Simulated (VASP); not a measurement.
# Si5Ge (P-62m) in VASP: single point with PBE

Aim: the single point of Si5Ge with PBE.

Everything below comes from runs of VASP 6.6.1. Logs are shortened: lines on timing, memory, paths and dates and some standing lists are left out, and cuts for length are marked.

### 1 The cell of the first run

It takes space group P-62m (No. 189, hexagonal). The conventional cell has a = 4.901 Å, b = 4.901 Å, c = 4.497 Å, α = 90.00°, β = 90.00°, γ = 120.00°. Si (site symmetry m2m) has 10 Si at 2.73 to 3.04 Å and 2 Ge at 2.85 Å within 3.6 Å. Si (site symmetry -6) has 9 Si at 2.75 to 2.83 Å and 3 Ge at 2.83 Å within 3.6 Å. Ge (site symmetry -62m) has 12 Si at 2.83 to 2.85 Å within 3.7 Å.

The cell was generated, and may not be a known phase.

### 2 Single point, PBE

Contents of INCAR:

```
PREC = Accurate
ENCUT = 500
EDIFF = 1E-6
ISMEAR = 0
SIGMA = 0.2
LREAL = F
LASPH = T
NELM = 120
ALGO = Normal
ISIF = 2
LWAVE = F
LCHARG = F
GGA = PE
NBANDS = 26
GGA_COMPAT = F
```

Contents of KPOINTS:

```
regular mesh
0
Gamma
  4 4 4
```

Contents of POSCAR:

```
Si5Ge
1.0
    4.9012852666      0.0000000027      0.0000000000
   -2.4506426356      4.2446375507      0.0000000000
    0.0000000000      0.0000000000      4.4972921119
Si Ge
5 1
Direct
    0.0000000000      0.6422330961      0.0000000000
    0.3333333333      0.6666666667      0.5000000000
    0.6422330961      0.0000000000      0.0000000000
    0.6666666667      0.3333333333      0.5000000000
    0.3577669039      0.3577669039      0.0000000000
    0.0000000000      0.0000000000      0.5000000000
```

Potentials or basis: VASP PAW PBE potentials, release 64 (Si, Ge_d).

Launch:

```sh
cat potpaw_PBE.64/Si/POTCAR potpaw_PBE.64/Ge_d/POTCAR > POTCAR
mpirun -np 1 vasp_std > vasp.out
```

OUTCAR:

```text
PREC = Accurate
   ENCUT = 500
   EDIFF = 1E-6
   ISMEAR = 0
   LREAL = F
   LASPH = T
   NELM = 120
   ISIF = 2
   GGA = PE

 ion  position               nearest neighbor table
   1  0.000  0.642  0.000-   5 2.73   3 2.73   5 2.73   3 2.73   2 2.75   2 2.75   4 2.75   4 2.75
                             6 2.85   6 2.85   3 3.04   5 3.04
   2  0.333  0.667  0.500-   1 2.75   1 2.75   3 2.75   3 2.75   5 2.75   5 2.75   6 2.83   4 2.83
                             4 2.83   6 2.83   6 2.83   4 2.83
   3  0.642  0.000  0.000-   5 2.73   5 2.73   1 2.73   1 2.73   4 2.75   4 2.75   2 2.75   2 2.75
                             6 2.85   6 2.85   1 3.04   5 3.04
   4  0.667  0.333  0.500-   3 2.75   3 2.75   1 2.75   1 2.75   5 2.75   5 2.75   6 2.83   2 2.83
                             2 2.83   6 2.83   6 2.83   2 2.83
   5  0.358  0.358  0.000-   3 2.73   3 2.73   1 2.73   1 2.73   2 2.75   2 2.75   4 2.75   4 2.75
                             6 2.85   6 2.85   1 3.04   3 3.04
   6  0.000  0.000  0.500-   2 2.83   4 2.83   2 2.83   4 2.83   4 2.83   2 2.83   1 2.85   1 2.85
                             3 2.85   3 2.85   5 2.85   5 2.85

  LATTYP: Found a hexagonal cell.
 ALAT       =     4.9012852666
 C/A-ratio  =     0.9175740377

  Lattice vectors:

 A1 = (   4.9012852666,   0.0000000027,   0.0000000000)
 A2 = (  -2.4506426356,   4.2446375507,   0.0000000000)
 A3 = (   0.0000000000,   0.0000000000,   4.4972921119)

Analysis of symmetry for initial positions (statically):
=====================================================================
 Subroutine PRICEL returns:
 Original cell was already a primitive cell.

 Routine SETGRP: Setting up the symmetry group for a
 hexagonal supercell.

 Subroutine GETGRP returns: Found 12 space group operations
 (whereof 12 operations were pure point group operations)
 out of a pool of 24 trial point group operations.

The static configuration has the point symmetry D_3h.

Analysis of symmetry for dynamics (positions and initial velocities):
=====================================================================
 Subroutine PRICEL returns:
 Original cell was already a primitive cell.

 Routine SETGRP: Setting up the symmetry group for a
 hexagonal supercell.

 Subroutine GETGRP returns: Found 12 space group operations
 (whereof 12 operations were pure point group operations)
 out of a pool of 24 trial point group operations.

The dynamic configuration has the point symmetry D_3h.

 Subroutine INISYM returns: Found 12 space group operations
 (whereof 12 operations are pure point group operations),
 and found     1 'primitive' translations
[... 94 lines left out ...]
   IBRION =     -1    ionic relax: 0-MD 1-quasi-New 2-CG
   NFREE  =      0    steps in history (QN), initial steepest desc. (CG)
   ISIF   =      2    stress and relaxation
   ISYM   =      2    0-nonsym 1-usesym 2-fastsym
   POTIM  = 0.5000    time-step for ionic-motion
   TEBEG  =    0.0;   TEEND  =   0.0 temperature during run
   PSTRESS=    0.0 pullay stress
   NELECT =      34.0000    total number of electrons
   NUPDOWN=      -1.0000    fix difference up-down
   EMIN   =  10.00;   EMAX   =-10.00  energy-range for DOS
   EFERMI =   0.00;   METHOD = LEGACY
   ISMEAR =     0;   SIGMA  =   0.20  broadening in eV -4-tet -1-fermi 0-gaus
   EFERMI_NEDOS =   21; number of points for ismear=-14 and -15
   IALGO  =     38    algorithm
   IMIX   =      4    mixing-type and parameters
     AMIX     =   0.40;   BMIX     =  1.00
     AMIX_MAG =   1.60;   BMIX_MAG =  1.00
  volume/ion in A,a.u.               =      15.59       105.23
  Fermi-wavevector in a.u.,A,eV,Ry     =   1.168245  2.207663 18.569180  1.364796
  Thomas-Fermi vector in A             =   2.304734
   LORBIT       =      0    0 simple, 1 ext, 2 COOP (PROOUT), +10 PAW based schemes
   GGA     = PE    functional components
   LHFCALC =     F    Hartree Fock is set to
   AEXX    =    0.0000 exact exchange contribution
   IVDW    =     0    specifies the selected vdW correction
   LEPSILON=     F    determine dielectric tensor
   LRPA    =     F    only Hartree local field effects (RPA)
 non-spin polarized calculation
 Gauss-broadening in eV      SIGMA  =   0.20
  energy-cutoff  :      500.00
  volume of cell :       93.56
 maximum number of plane-waves:      2391
 NGX is ok and might be reduce to    36
   NGX = 17   NGY = 17   NGZ = 17

 number of electron      33.9999989 magnetization

 Free energy of the ion-electron system (eV)
  ---------------------------------------------------
  ext. energy  EPLUGINS =         0.00000000
  ---------------------------------------------------
  free energy    TOTEN  =       -28.38815662 eV

  energy without entropy =      -28.33386834  energy(sigma->0) =      -28.36101248

 E-fermi :   9.1672     XC(G=0): -11.1193

 val. band max:        9.1331430584   @ k =   0.5000  -0.0000   0.2500
 cond. band min:       9.2046718004   @ k =   0.0000   0.0000   0.0000
 fundamental gap:      0.0715287420
 Fermi energy:         9.1671940668

 k-point     1 :       0.0000    0.0000    0.0000
  band No.  band energies     occupation
      1     -15.5635      2.00000
      2     -15.5635      2.00000
      3     -15.5594      2.00000
      4     -15.5567      2.00000
      5     -15.5567      2.00000
      6      -4.8219      2.00000
[... 337 lines left out ...]
     25      13.9203      0.00000
     26      14.5194      0.00000

------------------------ aborting loop because EDIFF is reached ----------------------------------------

  FORCE on cell =-STRESS in cart. coord.  units (eV):
  Direction    XX          YY          ZZ          XY          YZ          ZX
  --------------------------------------------------------------------------------------
  -------------------------------------------------------------------------------------
  Total        0.0070961      0.0070961     -0.2169381      0.0000000      0.0000000      0.0000000
  in kB        0.1215139      0.1215139     -3.7148800      0.0000000      0.0000000      0.0000000
  external PRESSURE =      -1.1572840 kB  Pullay stress =       0.0000000 kB

 VOLUME and BASIS-vectors are now :
 -----------------------------------------------------------------------------
  energy-cutoff  :      500.00
  volume of cell :       93.56
      direct lattice vectors                 reciprocal lattice vectors
     4.901285267  0.000000003  0.000000000     0.204028116  0.117795688  0.000000000
    -2.450642636  4.244637551  0.000000000    -0.000000000  0.235591376  0.000000000
     0.000000000  0.000000000  4.497292112     0.000000000  0.000000000  0.222356026

 POSITION                                       TOTAL-FORCE (eV/Angst)
 -----------------------------------------------------------------------------------
     -1.57388      2.72605      0.00000         0.001664     -0.002881     -0.000000
     -0.00000      2.82976      2.24865         0.000000     -0.000000     -0.000000
      3.14777      0.00000      0.00000        -0.003327     -0.000000      0.000000
      2.45064      1.41488      2.24865         0.000000     -0.000000     -0.000000
      0.87676      1.51859      0.00000         0.001664      0.002881     -0.000000
      0.00000      0.00000      2.24865         0.000000     -0.000000     -0.000000
 -----------------------------------------------------------------------------------
    total drift:                               -0.000000     -0.000000      0.000000

  FREE ENERGIE OF THE ION-ELECTRON SYSTEM (eV)
  ---------------------------------------------------
  free  energy   TOTEN  =       -28.3881566159 eV

  energy  without entropy=      -28.3338683382  energy(sigma->0) =      -28.36101248
```

OSZICAR:

```text
N       E                     dE             d eps       ncg     rms          rms(c)
DAV:   1     0.191600481381E+03    0.19160E+03   -0.14604E+04   784   0.195E+03
DAV:   2    -0.191831218062E+01   -0.19352E+03   -0.18023E+03   736   0.545E+02
DAV:   3    -0.277081968344E+02   -0.25790E+02   -0.25343E+02   746   0.999E+01
DAV:   4    -0.285099307800E+02   -0.80173E+00   -0.79939E+00   800   0.184E+01
DAV:   5    -0.285270518558E+02   -0.17121E-01   -0.17113E-01   774   0.308E+00    0.553E+00
DAV:   6    -0.284253911992E+02    0.10166E+00   -0.98052E-02   880   0.299E+00    0.312E+00
DAV:   7    -0.283897674995E+02    0.35624E-01   -0.68845E-02   796   0.141E+00    0.326E-01
DAV:   8    -0.283882333339E+02    0.15342E-02   -0.68413E-03   830   0.686E-01    0.166E-01
DAV:   9    -0.283881547578E+02    0.78576E-04   -0.63589E-04   764   0.133E-01    0.115E-01
DAV:  10    -0.283881575431E+02   -0.27852E-05   -0.38792E-05   782   0.322E-02    0.361E-02
DAV:  11    -0.283881566159E+02    0.92713E-06   -0.66509E-06   814   0.280E-02
   1 F= -.28388157E+02 E0= -.28361012E+02  d E =-.542883E-01
```

It took 25 s on 1 thread of Intel Xeon 8259CL, shared host; peak memory 0.21 GiB.

Results:

```yaml
Free_energy: -28.3882 eV
Pressure: -0.1 GPa
Largest_force: 0.003 eV/Å
Band_gap_on_the_k_mesh: zero (bands 17 and 18 overlap by 4.51 eV)
```

Forces on the atoms (eV/Å):
```
Si   0.002 -0.003  0.000
Si   0.000  0.000  0.000
Si  -0.003  0.000  0.000
Si   0.000  0.000  0.000
Si   0.002  0.003  0.000
Ge   0.000  0.000  0.000
```

Caveat: the k points lie up to 0.37 Å⁻¹ apart, too coarse for converged energies and pressures of a metal.

The gap in the log of VASP goes by the Fermi energy; the results here count the filled bands.